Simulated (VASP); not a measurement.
# Fe (Pm-3m) in VASP: further runs

The runs below take Fe through single point, with LDA.

Program: VASP 6.6.1. These are calculated values, not measurements. Logs are shortened: lines on timing, memory, paths and dates and some standing lists are left out, and cuts for length are marked.

### Step 1. The cell of the first run

The structure is cubic, space group Pm-3m (No. 221). The conventional cell has a = 2.152 Å, b = 2.152 Å, c = 2.152 Å, α = 90.00°, β = 90.00°, γ = 90.00°. Within 2.8 Å of Fe (site symmetry m-3m) lie 6 Fe at 2.15 Å.

### Step 2. Single point, LDA (volume scaled by 0.92)

Input file INCAR:

```
PREC     = Accurate       # precision mode
ENCUT    = 520            # plane-wave cutoff, eV
EDIFF    = 1E-6           # SCF threshold, eV
ISMEAR   = -1             # smearing method
SIGMA    = 0.1            # smearing width, eV
LREAL    = False          # projectors in reciprocal space
LASPH    = True           # aspherical terms in the spheres
NELM     = 100            # most SCF steps
ALGO     = Normal         # electronic algorithm
ISIF     = 2              # what is computed and relaxed
LWAVE    = False          # write WAVECAR
LCHARG   = False          # write CHGCAR
GGA      = CA             # functional
NBANDS   = 10             # bands
```

Input file KPOINTS:

```
Automatic mesh
0
Gamma
  16 16 16
```

Input file POSCAR:

```
Fe
1.0
    2.1523757928      0.0000000000      0.0000000000
    0.0000000000      2.1523757928      0.0000000000
    0.0000000000      0.0000000000      2.1523757928
Fe
1
Direct
    0.0000000000      0.0000000000      0.0000000000
```

Potentials or basis: VASP PAW LDA potentials, release 64 (Fe).

Command:

```sh
$ cat potpaw_LDA.64/Fe/POTCAR > POTCAR
$ mpirun -np 1 vasp_std > vasp.out
```

OUTCAR:

```text
PREC = Accurate
   ENCUT = 520
   EDIFF = 1E-6
   ISMEAR = -1
   LREAL = False
   LASPH = True
   NELM = 100
   ISIF = 2
   GGA = CA

 ion  position               nearest neighbor table
   1  0.000  0.000  0.000-

  LATTYP: Found a simple cubic cell.
 ALAT       =     2.1523757928

  Lattice vectors:

 A1 = (   2.1523757928,   0.0000000000,   0.0000000000)
 A2 = (   0.0000000000,   2.1523757928,   0.0000000000)
 A3 = (   0.0000000000,   0.0000000000,   2.1523757928)

Analysis of symmetry for initial positions (statically):
=====================================================================
 Subroutine PRICEL returns:
 Original cell was already a primitive cell.

 Routine SETGRP: Setting up the symmetry group for a
 simple cubic supercell.

 Subroutine GETGRP returns: Found 48 space group operations
 (whereof 48 operations were pure point group operations)
 out of a pool of 48 trial point group operations.

The static configuration has the point symmetry O_h .

Analysis of symmetry for dynamics (positions and initial velocities):
=====================================================================
 Subroutine PRICEL returns:
 Original cell was already a primitive cell.

 Routine SETGRP: Setting up the symmetry group for a
 simple cubic supercell.

 Subroutine GETGRP returns: Found 48 space group operations
 (whereof 48 operations were pure point group operations)
 out of a pool of 48 trial point group operations.

The dynamic configuration has the point symmetry O_h .

 Subroutine INISYM returns: Found 48 space group operations
 (whereof 48 operations are pure point group operations),
 and found     1 'primitive' translations

----------------------------------------------------------------------------------------

                                     Primitive cell

  volume of cell :       9.9714

  direct lattice vectors                    reciprocal lattice vectors
     2.152375793  0.000000000  0.000000000     0.464602884  0.000000000  0.000000000
     0.000000000  2.152375793  0.000000000     0.000000000  0.464602884  0.000000000
     0.000000000  0.000000000  2.152375793     0.000000000  0.000000000  0.464602884

  length of vectors
     2.152375793  2.152375793  2.152375793     0.464602884  0.464602884  0.464602884

  position of ions in fractional coordinates (direct lattice)
     0.000000000  0.000000000  0.000000000

  ion indices of the primitive-cell ions
   primitive index   ion index
                 1           1

----------------------------------------------------------------------------------------

 KPOINTS: Automatic mesh

Automatic generation of k-mesh.
 Grid dimensions read from file:
 generate k-points for:   16   16   16

 Generating k-lattice:

  Cartesian coordinates                     Fractional coordinates (reciprocal lattice)
     0.029037680  0.000000000  0.000000000     0.062500000  0.000000000  0.000000000
     0.000000000  0.029037680  0.000000000     0.000000000  0.062500000  0.000000000
     0.000000000  0.000000000  0.029037680     0.000000000  0.000000000  0.062500000

  Length of vectors
     0.029037680  0.029037680  0.029037680

  Shift w.r.t. Gamma in fractional coordinates (k-lattice)
     0.000000000  0.000000000  0.000000000

 Subroutine IBZKPT returns following result:
 ===========================================

 Found    165 irreducible k-points:

 Following reciprocal coordinates:
            Coordinates               Weight
  0.000000  0.000000  0.000000      1.000000
  0.062500  0.000000  0.000000      6.000000
  0.125000  0.000000  0.000000      6.000000
  0.187500  0.000000  0.000000      6.000000
  0.250000  0.000000  0.000000      6.000000
  0.312500  0.000000  0.000000      6.000000
[... 16 lines left out ...]
  0.437500  0.125000  0.000000     24.000000
  0.500000  0.125000  0.000000     12.000000
 [... further k-points ...]
   k-points           NKPTS =    165   k-points in BZ     NKDIM =    165   number of bands    NBANDS=     10
   number of dos      NEDOS =    301   number of ions     NIONS =      1
   total plane-waves  NPLWV =   4096
   dimension x,y,z NGX =    16 NGY =   16 NGZ =   16
   dimension x,y,z NGXF=    32 NGYF=   32 NGZF=   32
   ions per type =               1
   NGX,Y,Z   is equivalent  to a cutoff of  12.36, 12.36, 12.36 a.u.
   NGXF,Y,Z  is equivalent  to a cutoff of  24.72, 24.72, 24.72 a.u.
 SYSTEM =  unknown system
   PREC   = accura    normal or accurate (medium, high low for compatibility)
   ISTART =      0    job   : 0-new  1-cont  2-samecut
   ICHARG =      2    charge: 1-file 2-atom 10-const
   ISPIN  =      1    spin polarized calculation?
   LNONCOLLINEAR =      F non collinear calculations
   LSORBIT =      F    spin-orbit coupling
   LASPH  =      T    aspherical Exc in radial PAW
   ENCUT  =  520.0 eV  38.22 Ry    6.18 a.u.   4.00  4.00  4.00*2*pi/ulx,y,z
   NELM   =    100;   NELMIN=  2; NELMDL= -5     # of ELM steps
   EDIFF  = 0.1E-05   stopping-criterion for ELM
   LREAL  =      F    real-space projection
   EDIFFG = 0.1E-04   stopping-criterion for IOM
   NSW    =      0    number of steps for IOM
   IBRION =     -1    ionic relax: 0-MD 1-quasi-New 2-CG
   NFREE  =      0    steps in history (QN), initial steepest desc. (CG)
   ISIF   =      2    stress and relaxation
   ISYM   =      2    0-nonsym 1-usesym 2-fastsym
   POTIM  = 0.5000    time-step for ionic-motion
   TEBEG  =    0.0;   TEEND  =   0.0 temperature during run
   PSTRESS=    0.0 pullay stress
   NELECT =       8.0000    total number of electrons
   NUPDOWN=      -1.0000    fix difference up-down
   EMIN   =  10.00;   EMAX   =-10.00  energy-range for DOS
   EFERMI =   0.00;   METHOD = LEGACY
   ISMEAR =    -1;   SIGMA  =   0.10  broadening in eV -4-tet -1-fermi 0-gaus
   EFERMI_NEDOS =   21; number of points for ismear=-14 and -15
   IALGO  =     38    algorithm
   IMIX   =      4    mixing-type and parameters
     AMIX     =   0.40;   BMIX     =  1.00
     AMIX_MAG =   1.60;   BMIX_MAG =  1.00
  volume/ion in A,a.u.               =       9.97        67.29
  Fermi-wavevector in a.u.,A,eV,Ry     =   1.521201  2.874654 31.484614  2.314054
  Thomas-Fermi vector in A             =   2.629949
   LORBIT       =      0    0 simple, 1 ext, 2 COOP (PROOUT), +10 PAW based schemes
   GGA     = CA    functional components
   LHFCALC =     F    Hartree Fock is set to
   AEXX    =    0.0000 exact exchange contribution
   IVDW    =     0    specifies the selected vdW correction
   LEPSILON=     F    determine dielectric tensor
   LRPA    =     F    only Hartree local field effects (RPA)
 non-spin polarized calculation
  energy-cutoff  :      520.00
  volume of cell :        9.97
 maximum number of plane-waves:       285
   NGX =  9   NGY =  9   NGZ =  9

 number of electron       8.0000006 magnetization

 Free energy of the ion-electron system (eV)
  ---------------------------------------------------
  ext. energy  EPLUGINS =         0.00000000
  ---------------------------------------------------
  free energy    TOTEN  =        -8.32630992 eV

  energy without entropy =       -8.26639481  energy(sigma->0) =       -8.29635236

 E-fermi :   7.4211     XC(G=0): -14.0681

 val. band max:        7.3921407077   @ k =   0.3125   0.2500   0.1250
 cond. band min:       7.4529373344   @ k =   0.3125   0.3125   0.0625
 fundamental gap:      0.0607966266
 Fermi energy:         7.4211449079

 k-point     1 :       0.0000    0.0000    0.0000
  band No.  band energies     occupation
      1      -1.7509      2.00000
      2       2.7045      2.00000
      3       2.7045      2.00000
      4       8.6404      0.00001
      5       8.6404      0.00001
      6       8.6404      0.00001
      7      30.1771      0.00000
      8      30.1771      0.00000
      9      30.1771      0.00000
     10      34.8000      0.00000

 k-point     2 :       0.0625    0.0000    0.0000
  band No.  band energies     occupation
      1      -1.6075      2.00000
      2       2.7333      2.00000
      3       2.8033      2.00000
      4       8.5529      0.00002
      5       8.5529      0.00002
      6       8.6473      0.00001
      7      28.6060      0.00000
      8      30.3830      0.00000
      9      30.3830      0.00000
     10      34.7477      0.00000

 k-point     3 :       0.1250    0.0000    0.0000
  band No.  band energies     occupation
      1      -1.1904      2.00000
      2       2.8159      2.00000
      3       3.0919      2.00000
      4       8.3090      0.00028
      5       8.3090      0.00028
      6       8.6669      0.00001
      7      25.8680      0.00000
      8      30.9836      0.00000
      9      30.9836      0.00000
     10      34.5917      0.00000

 k-point     4 :       0.1875    0.0000    0.0000
  band No.  band energies     occupation
      1      -0.5382      2.00000
      2       2.9416      2.00000
      3       3.5463      2.00000
      4       7.9578      0.00930
      5       7.9578      0.00930
      6       8.6963      0.00001
      7      23.0764      0.00000
      8      31.9349      0.00000
      9      31.9349      0.00000
     10      34.3384      0.00000
[... 222 lines left out ...]
 k-point    22 :       0.3750    0.1250    0.0000
  band No.  band energies     occupation
      1       2.4143      2.00000
      2       3.7006      2.00000
      3       4.8372      2.00000
      4       6.9347      1.98469
      5       7.5325      0.49426
      6       8.5077      0.00004
      7      16.5283      0.00000
      8      29.9353      0.00000
      9      35.4080      0.00000
     10      36.9996      0.00000

 k-point    23 :       0.4375    0.1250    0.0000
  band No.  band energies     occupation
      1       3.0758      2.00000
      2       3.8541      2.00000
      3       4.6111      2.00000
      4       6.7390      1.99782
      5       8.0940      0.00239
      6       8.5317      0.00003
      7      15.0441      0.00000
      8      30.6968      0.00000
      9      35.4973      0.00000
     10      36.9629      0.00000

 k-point    24 :       0.5000    0.1250    0.0000
  band No.  band energies     occupation
      1       3.3487      2.00000
      2       4.0138      2.00000
      3       4.3669      2.00000
      4       6.6713      1.99889
      5       8.3879      0.00013
      6       8.5402      0.00003
      7      14.4598      0.00000
      8      31.0098      0.00000
      9      35.8066      0.00000
     10      36.1738      0.00000

 [... further k-points ...]
[... 5 lines left out ...]
  --------------------------------------------------------------------------------------
  -------------------------------------------------------------------------------------
  Total        1.4962624      1.4962624      1.4962624     -0.0000000     -0.0000000      0.0000000
  in kB      240.4163834    240.4163834    240.4163834     -0.0000000     -0.0000000      0.0000000
  external PRESSURE =     240.4163834 kB  Pullay stress =       0.0000000 kB

 VOLUME and BASIS-vectors are now :
 -----------------------------------------------------------------------------
  energy-cutoff  :      520.00
  volume of cell :        9.97
      direct lattice vectors                 reciprocal lattice vectors
     2.152375793  0.000000000  0.000000000     0.464602884  0.000000000  0.000000000
     0.000000000  2.152375793  0.000000000     0.000000000  0.464602884  0.000000000
     0.000000000  0.000000000  2.152375793     0.000000000  0.000000000  0.464602884

 POSITION                                       TOTAL-FORCE (eV/Angst)
 -----------------------------------------------------------------------------------
      0.00000      0.00000      0.00000         0.000000      0.000000      0.000000
 -----------------------------------------------------------------------------------
    total drift:                               -0.000000     -0.000000      0.000000

  FREE ENERGIE OF THE ION-ELECTRON SYSTEM (eV)
  ---------------------------------------------------
  free  energy   TOTEN  =        -8.3263099157 eV

  energy  without entropy=       -8.2663948122  energy(sigma->0) =       -8.29635236
```

It took 12 s on 1 thread of Intel Xeon 6975P-C, shared host; peak memory 0.12 GiB.

What came out:

```
Free energy            : -8.3263 eV
Pressure               : 24.0 GPa
Band gap on the k mesh : zero (band 4 reaches 10.13 eV, above the bottom of band 5 at 6.56 eV)
```

Levels at points of the mesh, in eV from the Fermi level:
| k point | band 1 | band 2 | band 3 | band 4 | band 5 | band 6 | band 7 | band 8 |
| --- | --- | --- | --- | --- | --- | --- | --- | --- |
| (0.00, 0.00, 0.00) | -9.17 | -4.72 | -4.72 | 1.22 | 1.22 | 1.22 | 22.76 | 22.76 |
| (0.50, 0.00, 0.00) | -4.46 | -3.91 | -1.44 | -0.81 | -0.81 | 1.40 | 7.03 | 25.55 |
| (0.50, 0.50, 0.00) | -6.11 | -3.08 | -0.38 | -0.38 | 2.60 | 6.57 | 6.57 | 13.73 |
| (0.50, 0.50, 0.50) | -4.40 | -4.40 | -4.40 | 2.71 | 2.71 | 13.28 | 15.62 | 15.62 |

Caveat: the run has no spin polarisation.

### Step 3. Single point, LDA (volume scaled by 0.96)

Input file INCAR:

```
SYSTEM = Fe
ALGO = Normal ; EDIFF = 1E-7
ENCUT = 520 ; GGA = CA
ISIF = 2 ; ISMEAR = -1
LASPH = .TRUE. ; LCHARG = .FALSE.
LREAL = .FALSE. ; LWAVE = .FALSE.
NBANDS = 10 ; NELM = 100
PREC = Accurate ; SIGMA = 0.1
```

Input file KPOINTS:

```
k-points
0
G
  16 16 16
  0 0 0
```

Input file POSCAR:

```
Fe
1.0
    2.1831281732      0.0000000000      0.0000000000
    0.0000000000      2.1831281732      0.0000000000
    0.0000000000      0.0000000000      2.1831281732
Fe
1
Direct
    0.0000000000      0.0000000000      0.0000000000
```

Potentials or basis: VASP PAW LDA potentials, release 64 (Fe).

Command:

```sh
$ cat potpaw_LDA.64/Fe/POTCAR > POTCAR
$ mpirun -np 1 vasp_std > vasp.out
```

It took 14 s on 1 thread of Intel Xeon 6975P-C, shared host; peak memory 0.12 GiB.

It converged, with:

| Quantity | Value |
| --- | --- |
| Free energy | -8.3720 eV |
| Pressure | 10.2 GPa |
| Band gap on the k mesh | zero (band 4 reaches 9.45 eV, above the bottom of band 5 at 6.10 eV) |

Levels at points of the mesh, in eV from the Fermi level:
```csv
k point,band 1,band 2,band 3,band 4,band 5,band 6,band 7,band 8,band 9
"(0.00, 0.00, 0.00)",-8.91,-4.45,-4.45,1.15,1.15,1.15,22.17,22.17,22.17
"(0.50, 0.00, 0.00)",-4.30,-3.69,-1.36,-0.75,-0.75,1.32,6.67,25.17,29.58
"(0.50, 0.50, 0.00)",-5.74,-2.93,-0.35,-0.35,2.45,6.36,6.36,13.39,16.43
"(0.50, 0.50, 0.50)",-4.13,-4.13,-4.13,2.55,2.55,13.25,15.01,15.01,15.01
```

Caveat: the run has no spin polarisation. Spin polarisation is off, so any magnetic state and its effect on volume and gap are missing.
